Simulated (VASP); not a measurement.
# CaSe (P1) in VASP: single point with r2SCAN

Aim: the single point of CaSe with r2SCAN.

Everything below comes from runs of VASP 6.6.1. Logs are shortened: lines on timing, memory, paths and dates and some standing lists are left out, and cuts for length are marked.

## (1) The cell of the first run

The typed cell holds 4 atoms: a = 5.012 Å, b = 5.012 Å, c = 5.883 Å, α = 90.00°, β = 90.00°, γ = 120.00°.

## (2) Single point, r2SCAN

Input file POSCAR:

```
CaSe
1.0
    5.0117850000      0.0000000000      0.0000000000
   -2.5058920000      4.3403330000      0.0000000000
    0.0000000000      0.0000000000      5.8829960000
Ca Se
2 2
Direct
    0.3498300526      0.6693832017     -0.0763140074
    0.6710319974      0.3353233496      0.4452632638
    0.3249387278      0.6698568981      0.4347150669
    0.6816660173      0.3439328273      0.9418496970
```

Input file INCAR.step1:

```
PREC     = Accurate       # precision mode
ENCUT    = 520            # plane-wave cutoff, eV
ISMEAR   = -1             # smearing method
SIGMA    = 0.026          # smearing width, eV
LREAL    = F              # projectors in reciprocal space
LASPH    = T              # aspherical terms in the spheres
NELM     = 60             # most SCF steps
NBANDS   = 24             # bands
GGA      = PE             # functional
ALGO     = Normal         # electronic algorithm
EDIFF    = 1E-4           # SCF threshold, eV
LWAVE    = T              # write WAVECAR
LCHARG   = F              # write CHGCAR
```

Input file INCAR.step2:

```
PREC     = Accurate       # precision mode
ENCUT    = 520            # plane-wave cutoff, eV
EDIFF    = 1E-7           # SCF threshold, eV
ISMEAR   = -1             # smearing method
SIGMA    = 0.026          # smearing width, eV
LREAL    = F              # projectors in reciprocal space
LASPH    = T              # aspherical terms in the spheres
NELM     = 60             # most SCF steps
ALGO     = Normal         # electronic algorithm
ISIF     = 2              # what is computed and relaxed
LWAVE    = F              # write WAVECAR
LCHARG   = T              # write CHGCAR
METAGGA  = R2SCAN         # meta-GGA
LMIXTAU  = T            
LELF     = T              # ELF
LVHAR    = T            
NBANDS   = 24             # bands
ISTART   = 1
```

Input file KPOINTS:

```
Automatic mesh
0
Gamma
  6 6 2
```

Potentials or basis: VASP PAW PBE potentials, release 64 (Ca_sv, Se).

Started as:

```console
> cat potpaw_PBE.64/Ca_sv/POTCAR potpaw_PBE.64/Se/POTCAR > POTCAR
> cp INCAR.step1 INCAR
> mpirun -np 1 vasp_std > vasp.out
> cp INCAR.step2 INCAR
> mpirun -np 1 vasp_std > vasp.out
```

OUTCAR:

```text
PREC = Accurate
   ENCUT = 520
   EDIFF = 1E-7
   ISMEAR = -1
   LREAL = F
   LASPH = T
   NELM = 60
   ISIF = 2
   METAGGA = R2SCAN
   ISTART = 1

 ion  position               nearest neighbor table
   1  0.350  0.669  0.924-   4 2.85   3 2.88   4 2.90   4 2.93
   2  0.671  0.335  0.445-   3 2.84   3 2.89   4 2.92   3 2.95   4 2.96
   3  0.325  0.670  0.435-   2 2.84   1 2.88   2 2.89   2 2.95
   4  0.682  0.344  0.942-   1 2.85   1 2.90   2 2.92   1 2.93   2 2.96

  LATTYP: Found a hexagonal cell.
 ALAT       =     5.0117850000
 C/A-ratio  =     1.1738324769

  Lattice vectors:

 A1 = (   5.0117850000,   0.0000000000,   0.0000000000)
 A2 = (  -2.5058920000,   4.3403330000,   0.0000000000)
 A3 = (   0.0000000000,   0.0000000000,   5.8829960000)

Analysis of symmetry for initial positions (statically):
=====================================================================
 Subroutine PRICEL returns:
 Original cell was already a primitive cell.

 Routine SETGRP: Setting up the symmetry group for a
 hexagonal supercell.

 Subroutine GETGRP returns: Found  1 space group operations
 (whereof  1 operations were pure point group operations)
 out of a pool of 24 trial point group operations.

The static configuration has the point symmetry C_1 .

Analysis of symmetry for dynamics (positions and initial velocities):
=====================================================================
 Subroutine PRICEL returns:
 Original cell was already a primitive cell.

 Routine SETGRP: Setting up the symmetry group for a
 hexagonal supercell.

 Subroutine GETGRP returns: Found  1 space group operations
 (whereof  1 operations were pure point group operations)
 out of a pool of 24 trial point group operations.

The dynamic configuration has the point symmetry C_1 .

 Subroutine INISYM returns: Found  1 space group operations
 (whereof  1 operations are pure point group operations),
 and found     1 'primitive' translations

----------------------------------------------------------------------------------------

                                     Primitive cell

  volume of cell :     127.9717

  direct lattice vectors                    reciprocal lattice vectors
     5.011785000  0.000000000  0.000000000     0.199529708  0.115198511  0.000000000
    -2.505892000  4.340333000  0.000000000     0.000000000  0.230397069  0.000000000
     0.000000000  0.000000000  5.882996000     0.000000000  0.000000000  0.169981418

  length of vectors
     5.011785000  5.011784639  5.882996000     0.230397052  0.230397069  0.169981418

  position of ions in fractional coordinates (direct lattice)
     0.349830053  0.669383202  0.923685993
     0.671031997  0.335323350  0.445263264
     0.324938728  0.669856898  0.434715067
     0.681666017  0.343932827  0.941849697

  ion indices of the primitive-cell ions
   primitive index   ion index
                 1           1
                 2           2
                 3           3
                 4           4

----------------------------------------------------------------------------------------

 KPOINTS: Automatic mesh

Automatic generation of k-mesh.
 Grid dimensions read from file:
 generate k-points for:    6    6    2

 Generating k-lattice:

  Cartesian coordinates                     Fractional coordinates (reciprocal lattice)
     0.033254951  0.019199752  0.000000000     0.166666667  0.000000000  0.000000000
     0.000000000  0.038399511  0.000000000     0.000000000  0.166666667  0.000000000
     0.000000000  0.000000000  0.084990709     0.000000000  0.000000000  0.500000000

  Length of vectors
     0.038399509  0.038399511  0.084990709

  Shift w.r.t. Gamma in fractional coordinates (k-lattice)
     0.000000000  0.000000000  0.000000000

 Subroutine IBZKPT returns following result:
 ===========================================

 Found     40 irreducible k-points:

 Following reciprocal coordinates:
            Coordinates               Weight
  0.000000  0.000000  0.000000      1.000000
  0.166667  0.000000  0.000000      2.000000
  0.000000  0.166667  0.000000      2.000000
 -0.166667  0.166667  0.000000      2.000000
  0.333333  0.000000  0.000000      2.000000
  0.000000  0.333333  0.000000      2.000000
[... 16 lines left out ...]
  0.000000  0.166667  0.500000      2.000000
 -0.166667  0.166667  0.500000      2.000000
 [... further k-points ...]
   k-points           NKPTS =     40   k-points in BZ     NKDIM =     40   number of bands    NBANDS=     24
   number of dos      NEDOS =    301   number of ions     NIONS =      4
   total plane-waves  NPLWV =  76800
   dimension x,y,z NGX =    40 NGY =   40 NGZ =   48
   dimension x,y,z NGXF=    80 NGYF=   80 NGZF=   96
   ions per type =               2   2
   NGX,Y,Z   is equivalent  to a cutoff of  13.27, 13.27, 13.56 a.u.
   NGXF,Y,Z  is equivalent  to a cutoff of  26.54, 26.54, 27.13 a.u.
 SYSTEM =  unknown system
   PREC   = accura    normal or accurate (medium, high low for compatibility)
   ISTART =      1    job   : 0-new  1-cont  2-samecut
   ICHARG =      0    charge: 1-file 2-atom 10-const
   ISPIN  =      1    spin polarized calculation?
   LNONCOLLINEAR =      F non collinear calculations
   LSORBIT =      F    spin-orbit coupling
   LASPH  =      T    aspherical Exc in radial PAW
   ENCUT  =  520.0 eV  38.22 Ry    6.18 a.u.   9.32  9.32 10.94*2*pi/ulx,y,z
   NELM   =     60;   NELMIN=  2; NELMDL=  0     # of ELM steps
   EDIFF  = 0.1E-06   stopping-criterion for ELM
   LREAL  =      F    real-space projection
   EDIFFG = 0.1E-05   stopping-criterion for IOM
   NSW    =      0    number of steps for IOM
   IBRION =     -1    ionic relax: 0-MD 1-quasi-New 2-CG
   NFREE  =      0    steps in history (QN), initial steepest desc. (CG)
   ISIF   =      2    stress and relaxation
   ISYM   =      2    0-nonsym 1-usesym 2-fastsym
   POTIM  = 0.5000    time-step for ionic-motion
   TEBEG  =    0.0;   TEEND  =   0.0 temperature during run
   PSTRESS=    0.0 pullay stress
   NELECT =      32.0000    total number of electrons
   NUPDOWN=      -1.0000    fix difference up-down
   EMIN   =  10.00;   EMAX   =-10.00  energy-range for DOS
   EFERMI =   0.00;   METHOD = LEGACY
   ISMEAR =    -1;   SIGMA  =   0.03  broadening in eV -4-tet -1-fermi 0-gaus
   EFERMI_NEDOS =   21; number of points for ismear=-14 and -15
   IALGO  =     38    algorithm
   IMIX   =      4    mixing-type and parameters
     AMIX     =   0.40;   BMIX     =  1.00
     AMIX_MAG =   1.60;   BMIX_MAG =  1.00
  volume/ion in A,a.u.               =      31.99       215.90
  Fermi-wavevector in a.u.,A,eV,Ry     =   1.031383  1.949032 14.473221  1.063752
  Thomas-Fermi vector in A             =   2.165529
   LORBIT       =      0    0 simple, 1 ext, 2 COOP (PROOUT), +10 PAW based schemes
   METAGGA = R2SCAN    functional components
   LHFCALC =     F    Hartree Fock is set to
   AEXX    =    0.0000 exact exchange contribution
   IVDW    =     0    specifies the selected vdW correction
   LEPSILON=     F    determine dielectric tensor
   LRPA    =     F    only Hartree local field effects (RPA)
 non-spin polarized calculation
  energy-cutoff  :      520.00
  volume of cell :      127.97
 maximum number of plane-waves:      3454
 NGX is ok and might be reduce to    40
   NGX = 19   NGY = 19   NGZ = 21

 number of electron      31.9999999 magnetization

 Free energy of the ion-electron system (eV)
  ---------------------------------------------------
  ext. energy  EPLUGINS =         0.00000000
  ---------------------------------------------------
  free energy    TOTEN  =       -51.29109453 eV

  energy without entropy =      -51.29109453  energy(sigma->0) =      -51.29109453

 E-fermi :   1.4808     XC(G=0):  -8.4334

 val. band max:        0.8855000050   @ k =   0.0000   0.0000   0.0000
 cond. band min:       3.7835416348   @ k =   0.3333   0.3333   0.0000
 fundamental gap:      2.8980416297
 Fermi energy:         1.4807751559

 k-point     1 :       0.0000    0.0000    0.0000
  band No.  band energies     occupation
      1     -40.5823      2.00000
      2     -40.5728      2.00000
      3     -20.7482      2.00000
      4     -20.7434      2.00000
      5     -20.7421      2.00000
      6     -20.7159      2.00000
[... 16 lines left out ...]
     23       6.7927      0.00000
     24       7.2850      0.00000

 k-point     2 :       0.1667    0.0000    0.0000
  band No.  band energies     occupation
      1     -40.5818      2.00000
      2     -40.5731      2.00000
      3     -20.7507      2.00000
      4     -20.7473      2.00000
      5     -20.7393      2.00000
      6     -20.7211      2.00000
[... 16 lines left out ...]
     23       6.8653      0.00000
     24       6.9152      0.00000

 k-point     3 :       0.0000    0.1667    0.0000
  band No.  band energies     occupation
      1     -40.5818      2.00000
      2     -40.5731      2.00000
      3     -20.7517      2.00000
      4     -20.7460      2.00000
      5     -20.7390      2.00000
      6     -20.7219      2.00000
[... 16 lines left out ...]
     23       6.7991      0.00000
     24       6.9011      0.00000

 k-point     4 :      -0.1667    0.1667    0.0000
  band No.  band energies     occupation
      1     -40.5818      2.00000
      2     -40.5732      2.00000
      3     -20.7525      2.00000
      4     -20.7454      2.00000
      5     -20.7386      2.00000
      6     -20.7204      2.00000
[... 16 lines left out ...]
     23       6.8119      0.00000
     24       6.8698      0.00000

 k-point     5 :       0.3333    0.0000    0.0000
  band No.  band energies     occupation
      1     -40.5806      2.00000
      2     -40.5739      2.00000
      3     -20.7586      2.00000
      4     -20.7531      2.00000
      5     -20.7395      2.00000
      6     -20.7234      2.00000
[... 16 lines left out ...]
     23       6.5646      0.00000
     24       6.8429      0.00000

 k-point     6 :       0.0000    0.3333    0.0000
  band No.  band energies     occupation
      1     -40.5805      2.00000
      2     -40.5740      2.00000
      3     -20.7595      2.00000
      4     -20.7508      2.00000
      5     -20.7401      2.00000
      6     -20.7233      2.00000
[... 16 lines left out ...]
     23       6.5852      0.00000
     24       6.9313      0.00000
[... 379 lines left out ...]
 k-point    21 :       0.0000    0.0000    0.5000
  band No.  band energies     occupation
      1     -40.5800      2.00000
      2     -40.5751      2.00000
      3     -20.7385      2.00000
      4     -20.7330      2.00000
      5     -20.7258      2.00000
      6     -20.7241      2.00000
[... 16 lines left out ...]
     23       7.2206      0.00000
     24       7.3375      0.00000

 k-point    22 :       0.1667    0.0000    0.5000
  band No.  band energies     occupation
      1     -40.5799      2.00000
      2     -40.5750      2.00000
      3     -20.7497      2.00000
      4     -20.7471      2.00000
      5     -20.7381      2.00000
      6     -20.7262      2.00000
[... 16 lines left out ...]
     23       6.7691      0.00000
     24       6.9750      0.00000

 k-point    23 :       0.0000    0.1667    0.5000
  band No.  band energies     occupation
      1     -40.5799      2.00000
      2     -40.5750      2.00000
      3     -20.7517      2.00000
      4     -20.7481      2.00000
      5     -20.7357      2.00000
      6     -20.7247      2.00000
[... 16 lines left out ...]
     23       6.8072      0.00000
     24       6.9830      0.00000

 k-point    24 :      -0.1667    0.1667    0.5000
  band No.  band energies     occupation
      1     -40.5799      2.00000
      2     -40.5750      2.00000
      3     -20.7544      2.00000
      4     -20.7463      2.00000
      5     -20.7343      2.00000
      6     -20.7262      2.00000
[... 16 lines left out ...]
     23       6.8506      0.00000
     24       7.0108      0.00000

 [... further k-points ...]
[... 5 lines left out ...]
  --------------------------------------------------------------------------------------
  -------------------------------------------------------------------------------------
  Total        0.2175887     -0.1313996      0.4856459      0.2611740     -0.0125732     -0.0096268
  in kB        2.7241623     -1.6450931      6.0801781      3.2698398     -0.1574136     -0.1205253
  external PRESSURE =       2.3864158 kB  Pullay stress =       0.0000000 kB

 VOLUME and BASIS-vectors are now :
 -----------------------------------------------------------------------------
  energy-cutoff  :      520.00
  volume of cell :      127.97
      direct lattice vectors                 reciprocal lattice vectors
     5.011785000  0.000000000  0.000000000     0.199529708  0.115198511  0.000000000
    -2.505892000  4.340333000  0.000000000     0.000000000  0.230397069  0.000000000
     0.000000000  0.000000000  5.882996000     0.000000000  0.000000000  0.169981418

 POSITION                                       TOTAL-FORCE (eV/Angst)
 -----------------------------------------------------------------------------------
      0.07587      2.90535      5.43404        -0.156829      0.117313      0.345716
      2.52278      1.45541      2.61948        -0.200031      0.007409     -0.191946
     -0.05007      2.90740      2.55743         0.317552      0.020513     -0.099220
      2.55451      1.49278      5.54090         0.039309     -0.145235     -0.054550
 -----------------------------------------------------------------------------------
    total drift:                               -0.002141      0.005206      0.001390

  FREE ENERGIE OF THE ION-ELECTRON SYSTEM (eV)
  ---------------------------------------------------
  free  energy   TOTEN  =       -51.2910945307 eV

  energy  without entropy=      -51.2910945307  energy(sigma->0) =      -51.29109453
```

It took 8.7 min on 1 thread of Intel Xeon Platinum 8259CL at 2.50GHz (Skylake/Cascade Lake), shared host; peak memory 0.34 GiB.

What came out:

* Free energy: -51.2911 eV
* Pressure: 0.2 GPa
* Largest force: 0.397 eV/Å
* Band gap on the k mesh: 2.90 eV, indirect (least direct gap 3.03 eV)

Forces in eV/Å, atoms in the order of the input:
```
Ca  -0.157  0.117  0.346
Ca  -0.200  0.007 -0.192
Se   0.318  0.021 -0.099
Se   0.039 -0.145 -0.055
```

Caveat: the k points lie up to 0.53 Å⁻¹ apart; the PAW data sets were made with another functional, which shifts forces and pressure a little.
